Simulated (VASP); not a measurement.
Here is a VASP 6.6.1 calculation.

Contents of INCAR:

```
SYSTEM = SiRu
PREC = Accurate ; ENCUT = 500
EDIFF = 1E-6 ; ISMEAR = 0
SIGMA = 0.1 ; LREAL = .FALSE.
LASPH = .TRUE. ; NELM = 120
ALGO = Normal ; ISIF = 2
LWAVE = .FALSE. ; LCHARG = .TRUE.
GGA = PS ; LELF = .TRUE.
LVHAR = .TRUE. ; NBANDS = 86
GGA_COMPAT = .FALSE.
```

KPOINTS

```
Automatic mesh
0
G
  6 6 6
  0 0 0
```

File POSCAR:

```
SiRu
1.0
   -4.1147175033      0.0000000000      4.1149530827
   -4.1147175033      0.0000000000     -4.1149530827
    0.0000000000     -5.8192703986      0.0000000000
Ru Si
8 8
Direct
    0.5253750000      0.4746250000      0.5000000000
    0.0253750000      0.9746250000      0.5000000000
    0.5253750000      0.9746250000      0.5000000000
    0.0253750000      0.4746250000      0.5000000000
    0.5253750000      0.9746250000      0.0000000000
    0.0253750000      0.4746250000      0.0000000000
    0.5253750000      0.4746250000      0.0000000000
    0.0253750000      0.9746250000      0.0000000000
    0.7753750000      0.2246250000      0.2500000000
    0.2753750000      0.7246250000      0.2500000000
    0.7753750000      0.2246250000      0.7500000000
    0.2753750000      0.7246250000      0.7500000000
    0.2753750000      0.2246250000      0.7500000000
    0.7753750000      0.7246250000      0.7500000000
    0.2753750000      0.2246250000      0.2500000000
    0.7753750000      0.7246250000      0.2500000000
```

Potentials or basis: VASP PAW PBE potentials, release 64 (Ru_pv, Si).

The run is started by

```bash
$ cat potpaw_PBE.64/Ru_pv/POTCAR potpaw_PBE.64/Si/POTCAR > POTCAR
$ mpirun -np 1 vasp_std > vasp.out
```

Question: Predict the pressure.

Answer: 0.2 GPa.

Question: Predict the band gap on the k mesh.

Answer: Zero (bands 72 and 73 overlap by 0.74 eV).

Caveat: the PAW data sets were made with another functional, which shifts forces and pressure a little.

The PBEsol single point behind this (16 atoms in its input) took 17 min of wall time on one MPI rank of Intel Xeon 6975P-C (Granite Rapids). The host was shared with other jobs.
